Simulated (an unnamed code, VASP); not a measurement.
**One calculation of LaB6, two programs**

```
La B
1.0
     4.15700    0.00000    0.00000
     0.00000    4.15700    0.00000
     0.00000    0.00000    4.15700
La B
1 6
Direct
  0.99531 0.99804 0.00719
  0.49845 0.50860 0.79065
  0.50684 0.49228 0.20137
  0.50270 0.81921 0.49794
  0.80831 0.48279 0.50639
  0.50849 0.19956 0.48900
  0.19496 0.49547 0.49603
```

Change from the starting cell: atoms moved at random, drawn with an rms of 0.05 Å.

Alike in both runs: task single point; functional PBEsol; k mesh 7 × 7 × 7; occupations fermi-dirac, width 0.05 eV; no spin polarisation.

|  | VASP | unnamed code |
| --- | --- | --- |
| version | VASP 6.6.1 | unnamed code |
| potentials or method | VASP PAW PBE potentials, release 64 (La, B) | unnamed-code PAW |
| plane-wave cutoff (eV) | 520 | 420 |
| valence electrons in the cell | 29 | 29 |

The unnamed code gave:

```
gap on the k mesh at the Fermi level (eV)                     : none
pressure (GPa)                                                : -2.9
traceless stress, the component that is largest in VASP (GPa) : -2.12
rms of the force components (eV/Å)                            : 0.983
```

Q: Estimate VASP's values.

A: gap on the k mesh at the Fermi level (eV): none; pressure (GPa): -2.8; traceless stress, the component that is largest in VASP (GPa): -2.14; rms of the force components (eV/Å): 0.981.

VASP's potentials were made for PBE, not for PBEsol. Atom by atom the forces differ by 0.011 eV/Å (rms over components). A gap of «none» marks a metal or a gap that the smearing closes.

Spin-orbit coupling is off throughout.

Run times:

- unnamed code: 20 s of wall time on 4 threads of an AMD EPYC 7R43 (Zen 3), started by `dft run input.yaml --threads 4 --pin off --max-ram 11264MiB --backend cpu --events-out ev --progress --plain --runs-dir out`.

Each time is that of a single run on a host shared with other jobs, which can slow it. A time includes anything else that the run computed. The unnamed code was a development build.
